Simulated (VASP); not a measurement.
A run of VASP 6.6.1 is set up as follows.

File INCAR:

```
SYSTEM = Al5InAs6
PREC = Accurate
ENCUT = 520
EDIFF = 1E-6
ISMEAR = 0
SIGMA = 0.1
LREAL = .FALSE.
LASPH = .TRUE.
NELM = 80
ALGO = Normal
ISIF = 2
LWAVE = .FALSE.
LCHARG = .FALSE.
GGA = PE
NBANDS = 41
```

File KPOINTS:

```
regular mesh
0
G
  3 3 3
  0 0 0
```

File POSCAR:

```
Al5InAs6
1.0
    3.5393417968      2.0434399391      6.7263095792
   -3.5393417968      2.0434399391      6.7263095792
    0.0000000000     -4.0868798783      6.7263095792
Al In As
5 1 6
Direct
    0.8334212107      0.1624322236      0.5038899986
    0.1624322236      0.5038899986      0.8334212107
    0.5038899986      0.8334212107      0.1624322236
    1.0014027730      1.0014027730      1.0014027730
    0.6643057655      0.6643057655      0.6643057655
    0.3332825700      0.3332825700      0.3332825700
    0.7271874812      0.0233913524      0.3799322938
    0.0233913524      0.3799322938      0.7271874812
    0.3799322938      0.7271874812      0.0233913524
    0.8775455285      0.8775455285      0.8775455285
    0.2024451842      0.2024451842      0.2024451842
    0.5397636984      0.5397636984      0.5397636984
```

Potentials or basis: VASP PAW PBE potentials, release 64 (Al, In_d, As).

Command:

```sh
$ cat potpaw_PBE.64/Al/POTCAR potpaw_PBE.64/In_d/POTCAR potpaw_PBE.64/As/POTCAR > POTCAR
$ mpirun -np 1 vasp_std > vasp.out
```

Question: Predict the band gap on the k mesh.

Answer: 1.35 eV.

Question: Predict the largest force.

Answer: 0.017 eV/Å.

Question: What does it give for the pressure?

Answer: 0.2 GPa.

Forces on the atoms (eV/Å):
```
Al   0.003 -0.006  0.003
Al  -0.006  0.001  0.003
Al   0.004  0.005  0.003
Al   0.000  0.000  0.017
Al   0.000  0.000 -0.012
In   0.000  0.000  0.007
As   0.004  0.005 -0.002
As   0.002 -0.006 -0.002
As  -0.006  0.001 -0.002
As   0.000  0.000 -0.014
As   0.000  0.000 -0.009
As   0.000  0.000  0.007
```

Caveat: spin-orbit coupling is left out, which moves the levels of the heavy elements. A k mesh can miss the band edges.

Run time: the PBE single point behind this (12 atoms in its input) took 84 s of wall time on one MPI rank of AMD EPYC 9R45 (Zen 5). The host was shared with other jobs, which can slow a run.
